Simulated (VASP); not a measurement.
TiAl3: single point with r2SCAN

Crystal: TiAl3.

```
Ti Al
1.0
    -1.91200    1.91200    4.28192
     1.91200   -1.91200    4.28192
     1.91200    1.91200   -4.28192
Ti Al
1 3
Direct
  0.00000 0.00000 0.00000
  0.49416 0.49416 0.00000
  0.75000 0.25000 0.50000
  0.25000 0.75000 0.50000
```

This cell differs from its parent crystal: atom 2 (Al) moved -0.050 Å along Cartesian [0 0 1].

- Program: VASP 6.6.1
- Task: single point
- Functional: r2SCAN
- Potentials or basis: VASP PAW PBE potentials, release 64 (Ti_sv, Al)
- Cutoff: 520 eV
- k mesh: 18 × 18 × 18
- Occupations: gaussian, width 0.15 eV
- Spin: no spin polarisation

```
Pressure               : -0.1 GPa
Largest force          : 0.209 eV/Å
Band gap on the k mesh : zero (an odd number of electrons rules out a gap without spin polarisation)
```

Forces on the atoms (eV/Å):
```
Ti   0.000  0.000  0.011
Al   0.000  0.000  0.209
Al   0.000  0.000 -0.110
Al   0.000  0.000 -0.110
```

Levels at points of the mesh, in eV from the Fermi level:
```csv
k point,band 7,band 8,band 9,band 10,band 11,band 12,band 13,band 14,band 15,band 16
"(0.00, 0.00, 0.00)",-2.89,-1.47,-1.33,-1.33,0.86,1.75,1.75,2.17,2.86,4.06
"(0.50, 0.00, 0.00)",-3.89,-3.15,-1.16,-0.27,0.56,2.06,2.15,2.90,3.31,4.73
"(0.50, 0.50, 0.00)",-4.58,-4.13,-3.02,-2.35,-1.06,1.94,2.24,2.76,2.99,3.46
"(0.50, 0.50, 0.50)",-2.06,-1.06,-1.06,-0.28,0.78,0.78,0.99,3.21,5.26,6.46
```

Run time: 88 min on 1 thread of Intel Xeon 8259CL, on a shared host, peak memory 0.65 GiB.

Caveat: the cell differs from its parent crystal (atom 2 (Al) moved -0.050 Å along Cartesian [0 0 1]); the PAW data sets were made with another functional, which shifts forces and pressure a little.
